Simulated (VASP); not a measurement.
Input of a VASP 6.6.1 run:

File INCAR:

```
  PREC = Accurate
  ENCUT = 450
  EDIFF = 1E-7
  ISMEAR = 0
  SIGMA = 0.02
  LREAL = F
  LASPH = T
  NELM = 120
  ALGO = Normal
  ISIF = 2
  LWAVE = F
  LCHARG = F
  GGA = PS
  IBRION = 2
  NSW = 60
  EDIFFG = -0.002
  GGA_COMPAT = F
  NELMIN = 4
```

The input KPOINTS:

```
regular mesh
0
Gamma
  8 8 8
```

The input POSCAR:

```
CdSe
1.0
    0.0278161420      3.0384785667      3.0106624247
    3.0384785667      0.0278161420      3.0106624247
    3.0662947087      3.0662947087      0.0000000000
Cd Se
1 1
Direct
    0.0017663207      0.0017663207     -0.0017663207
    0.2482336793      0.2482336793      0.2517663207
```

Potentials or basis: VASP PAW PBE potentials, release 64 (Cd, Se).

The run is started by

```sh
$ cat potpaw_PBE.64/Cd/POTCAR potpaw_PBE.64/Se/POTCAR > POTCAR
$ mpirun -np 1 vasp_std > vasp.out
```

Problem. What does it give for the energy gained by relaxing?

Solution. 0.0 meV/atom.

Problem. Predict the band gap on the k mesh.

Solution. 0.47 eV.

Final structure:
```xyz
2
Lattice="0.0278 3.0385 3.0107 3.0385 0.0278 3.0107 3.0663 3.0663 0.0000" Properties=species:S:1:pos:R:3 pbc="T T T"
Cd    3.0663    3.0663    0.0123
Se    1.5331    1.5331    1.4931
```

Caveat: the cell differs from its parent crystal (strained cell); semilocal functionals underestimate gaps, and a narrow one can read as zero.

Cost: the PBEsol relaxation behind this (2 atoms in its input) took 2.5 min (wall time) on one MPI rank of Intel Xeon 8259CL. The host was shared with other jobs, which can slow a run.
